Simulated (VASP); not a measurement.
# Si2B3 (C2/m) in VASP: single point with PBE

Aim: the single point of Si2B3 with PBE.

Program: VASP 6.6.1. These are calculated values, not measurements. Logs are shortened: lines on timing, memory, paths and dates and some standing lists are left out, and cuts for length are marked.

## 1. The cell of the first run

Symmetry: C2/m, No. 12, monoclinic system. Conventional cell: a = 5.306 Å, b = 3.092 Å, c = 5.832 Å, α = 90.00°, β = 94.57°, γ = 90.00°. Si (site symmetry m) has 7 B at 1.98 to 2.54 Å within 2.6 Å. Within 2.8 Å of B (site symmetry 2/m) lie 6 Si at 2.08 to 2.09 Å. B (site symmetry m) has 3 B at 1.79 to 1.82 Å and 2 Si at 1.98 to 2.27 Å within 2.4 Å.

## 2. Single point, PBE

Input file INCAR:

```
ALGO = Normal
EDIFF = 1E-6
ENCUT = 500
GGA = PE
GGA_COMPAT = F
ISIF = 2
ISMEAR = 0
LASPH = T
LCHARG = F
LREAL = F
LWAVE = F
NBANDS = 16
NELM = 120
PREC = Accurate
SIGMA = 0.1
```

Input file KPOINTS:

```
k-points
0
Gamma
  6 6 4
```

Input file POSCAR:

```
Si2B3
1.0
    2.6531082982     -1.5458143184      0.0000000000
    2.6531082982      1.5458143184      0.0000000000
   -0.4647102781      0.0000000000      5.8137257765
Si B
2 3
Direct
    0.3532295841      0.3532295841      0.6871436192
    0.6467704159      0.6467704159      0.3128563808
    0.0000000000      0.0000000000      0.5000000000
    0.6675639512      0.6675639512      0.9755508655
    0.3324360488      0.3324360488      0.0244491345
```

Potentials or basis: VASP PAW PBE potentials, release 64 (Si, B).

Launch:

```
> cat potpaw_PBE.64/Si/POTCAR potpaw_PBE.64/B/POTCAR > POTCAR
> mpirun -np 1 vasp_std > vasp.out
```

OUTCAR:

```text
EDIFF = 1E-6
   ENCUT = 500
   GGA = PE
   ISIF = 2
   ISMEAR = 0
   LASPH = T
   LREAL = F
   NELM = 120
   PREC = Accurate

 ion  position               nearest neighbor table
   1  0.353  0.353  0.687-   5 1.98   3 2.08   3 2.08   3 2.09   4 2.27   4 2.54   4 2.54   2 2.78
                             2 2.82   2 2.82
   2  0.647  0.647  0.313-   4 1.98   3 2.08   3 2.08   3 2.09   5 2.27   5 2.54   5 2.54   1 2.78
                             1 2.82   1 2.82
   3  0.000  0.000  0.500-   2 2.08   2 2.08   1 2.08   1 2.08   1 2.09   2 2.09
   4  0.668  0.668  0.976-   5 1.79   5 1.79   5 1.82   2 1.98   1 2.27   1 2.54   1 2.54
   5  0.332  0.332  0.024-   4 1.79   4 1.79   4 1.82   1 1.98   2 2.27   2 2.54   2 2.54

  LATTYP: Found a base centered monoclinic cell.
 ALAT       =     5.3062165964
 B/A-ratio  =     0.5826427513
 C/A-ratio  =     1.0991389082
 COS(beta)  =    -0.0796791555

  Lattice vectors:

 A1 = (   2.6531082982,  -1.5458143184,   0.0000000000)
 A2 = (   2.6531082982,   1.5458143184,   0.0000000000)
 A3 = (  -0.4647102781,   0.0000000000,   5.8137257765)

Analysis of symmetry for initial positions (statically):
=====================================================================
 Subroutine PRICEL returns:
 Original cell was already a primitive cell.

 Routine SETGRP: Setting up the symmetry group for a
 base centered monoclinic supercell.

 Subroutine GETGRP returns: Found  4 space group operations
 (whereof  4 operations were pure point group operations)
 out of a pool of  4 trial point group operations.

The static configuration has the point symmetry C_2h.

Analysis of symmetry for dynamics (positions and initial velocities):
=====================================================================
 Subroutine PRICEL returns:
 Original cell was already a primitive cell.

 Routine SETGRP: Setting up the symmetry group for a
 base centered monoclinic supercell.

 Subroutine GETGRP returns: Found  4 space group operations
 (whereof  4 operations were pure point group operations)
 out of a pool of  4 trial point group operations.

The dynamic configuration has the point symmetry C_2h.

 Subroutine INISYM returns: Found  4 space group operations
 (whereof  4 operations are pure point group operations),
 and found     1 'primitive' translations

----------------------------------------------------------------------------------------

                                     Primitive cell

  volume of cell :      47.6867

  direct lattice vectors                    reciprocal lattice vectors
[... 92 lines left out ...]
   NELM   =    120;   NELMIN=  2; NELMDL= -5     # of ELM steps
   EDIFF  = 0.1E-05   stopping-criterion for ELM
   LREAL  =      F    real-space projection
[... 7 lines left out ...]
   TEBEG  =    0.0;   TEEND  =   0.0 temperature during run
   PSTRESS=    0.0 pullay stress
   NELECT =      17.0000    total number of electrons
   NUPDOWN=      -1.0000    fix difference up-down
   EMIN   =  10.00;   EMAX   =-10.00  energy-range for DOS
   EFERMI =   0.00;   METHOD = LEGACY
   ISMEAR =     0;   SIGMA  =   0.10  broadening in eV -4-tet -1-fermi 0-gaus
   EFERMI_NEDOS =   21; number of points for ismear=-14 and -15
   IALGO  =     38    algorithm
   IMIX   =      4    mixing-type and parameters
     AMIX     =   0.40;   BMIX     =  1.00
     AMIX_MAG =   1.60;   BMIX_MAG =  1.00
  volume/ion in A,a.u.               =       9.54        64.36
  Fermi-wavevector in a.u.,A,eV,Ry     =   1.160804  2.193601 18.333384  1.347466
  Thomas-Fermi vector in A             =   2.297383
   LORBIT       =      0    0 simple, 1 ext, 2 COOP (PROOUT), +10 PAW based schemes
   GGA     = PE    functional components
   LHFCALC =     F    Hartree Fock is set to
   AEXX    =    0.0000 exact exchange contribution
   IVDW    =     0    specifies the selected vdW correction
   LEPSILON=     F    determine dielectric tensor
   LRPA    =     F    only Hartree local field effects (RPA)
 non-spin polarized calculation
 Gauss-broadening in eV      SIGMA  =   0.10
  energy-cutoff  :      500.00
  volume of cell :       47.69
 maximum number of plane-waves:      1228
 NGX is ok and might be reduce to    24

 number of electron      17.0000000 magnetization

 Free energy of the ion-electron system (eV)
  ---------------------------------------------------
  ext. energy  EPLUGINS =         0.00000000
  ---------------------------------------------------
  free energy    TOTEN  =       -29.42767659 eV

  energy without entropy =      -29.42313493  energy(sigma->0) =      -29.42540576

 E-fermi :   9.0810     XC(G=0): -11.6307

 val. band max:        9.0763399828   @ k =   0.3333   0.1667   0.0000
 cond. band min:       9.1258710478   @ k =  -0.1667   0.5000   0.2500
 fundamental gap:      0.0495310649
 Fermi energy:         9.0809624063

 k-point     1 :       0.0000    0.0000    0.0000
  band No.  band energies     occupation
      1      -6.3708      2.00000
      2      -2.7560      2.00000
      3      -2.0478      2.00000
      4       6.7432      2.00000
      5       8.3953      2.00000
      6       8.5835      2.00000
[... 433 lines left out ...]
      3       1.0815      2.00000
      4       4.1055      2.00000
      5       4.3916      2.00000
      6       5.5995      2.00000
[... 8 lines left out ...]
     15      16.2025      0.00000
     16      17.0989      0.00000

 [... further k-points ...]

------------------------ aborting loop because EDIFF is reached ----------------------------------------

  FORCE on cell =-STRESS in cart. coord.  units (eV):
  Direction    XX          YY          ZZ          XY          YZ          ZX
  --------------------------------------------------------------------------------------
  -------------------------------------------------------------------------------------
  Total       -0.0078690      0.1127009      0.0653371      0.0000000      0.0000000     -0.2956738
  in kB       -0.2643822      3.7865271      2.1951987      0.0000000      0.0000000     -9.9340547
  external PRESSURE =       1.9057812 kB  Pullay stress =       0.0000000 kB

 VOLUME and BASIS-vectors are now :
 -----------------------------------------------------------------------------
  energy-cutoff  :      500.00
  volume of cell :       47.69
      direct lattice vectors                 reciprocal lattice vectors
     2.653108298 -1.545814318  0.000000000     0.188458195 -0.323454114  0.015064085
     2.653108298  1.545814318  0.000000000     0.188458195  0.323454114  0.015064085
    -0.464710278  0.000000000  5.813725777     0.000000000  0.000000000  0.172006737

 POSITION                                       TOTAL-FORCE (eV/Angst)
 -----------------------------------------------------------------------------------
      1.55499      0.00000      3.99486        -0.020766      0.000000      0.090881
      3.28652      0.00000      1.81886         0.020766      0.000000     -0.090881
     -0.23236      0.00000      2.90686         0.000000      0.000000     -0.000000
      3.08889      0.00000      5.67159         0.028482      0.000000      0.031770
      1.75262      0.00000      0.14214        -0.028482      0.000000     -0.031770
 -----------------------------------------------------------------------------------
    total drift:                               -0.000000      0.000000     -0.000000

  FREE ENERGIE OF THE ION-ELECTRON SYSTEM (eV)
  ---------------------------------------------------
  free  energy   TOTEN  =       -29.4276765896 eV

  energy  without entropy=      -29.4231349298  energy(sigma->0) =      -29.42540576
```

OSZICAR:

```text
N       E                     dE             d eps       ncg     rms          rms(c)
DAV:   1     0.228814480476E+02    0.22881E+02   -0.69568E+03  1504   0.889E+02
DAV:   2    -0.299253729472E+02   -0.52807E+02   -0.49141E+02  2000   0.154E+02
DAV:   3    -0.316338765772E+02   -0.17085E+01   -0.16978E+01  2104   0.252E+01
DAV:   4    -0.316431370542E+02   -0.92605E-02   -0.92578E-02  1752   0.215E+00
DAV:   5    -0.316432138077E+02   -0.76754E-04   -0.76750E-04  2144   0.174E-01    0.928E+00
DAV:   6    -0.296206869369E+02    0.20225E+01   -0.31103E+00  2032   0.970E+00    0.454E+00
DAV:   7    -0.294303085414E+02    0.19038E+00   -0.87806E-01  2128   0.543E+00    0.136E+00
DAV:   8    -0.294276175536E+02    0.26910E-02   -0.68849E-02  1856   0.170E+00    0.502E-01
DAV:   9    -0.294274931030E+02    0.12445E-03   -0.24567E-03  1944   0.367E-01    0.218E-01
DAV:  10    -0.294276627563E+02   -0.16965E-03   -0.46178E-04  1896   0.151E-01    0.687E-02
DAV:  11    -0.294276745232E+02   -0.11767E-04   -0.45488E-05  2008   0.487E-02    0.989E-03
DAV:  12    -0.294276766815E+02   -0.21583E-05   -0.60799E-06  1880   0.161E-02    0.492E-03
DAV:  13    -0.294276765896E+02    0.91947E-07   -0.86708E-07  1240   0.647E-03
   1 F= -.29427677E+02 E0= -.29425406E+02  d E =-.454166E-02
```

It used 43 s of CPU time on 1 thread of Intel Xeon 8481C, with other jobs on the host.

Results:

| Item | Value |
| --- | --- |
| Free energy | -29.4277 eV |
| Pressure | 0.2 GPa |
| Largest force | 0.093 eV/Å |
| Band gap on the k mesh | zero (an odd number of electrons rules out a gap without spin polarisation) |

Forces in eV/Å, atoms in the order of the input:
```
Si  -0.021  0.000  0.091
Si   0.021  0.000 -0.091
B    0.000  0.000  0.000
B    0.028  0.000  0.032
B   -0.028  0.000 -0.032
```

Caveat: the k points lie up to 0.39 Å⁻¹ apart, too coarse for converged energies and pressures of a metal; an odd number of electrons without spin polarisation forces a metal; a magnetic or distorted state may lie lower.

The gap in the log of VASP goes by the Fermi energy; the results here count the filled bands.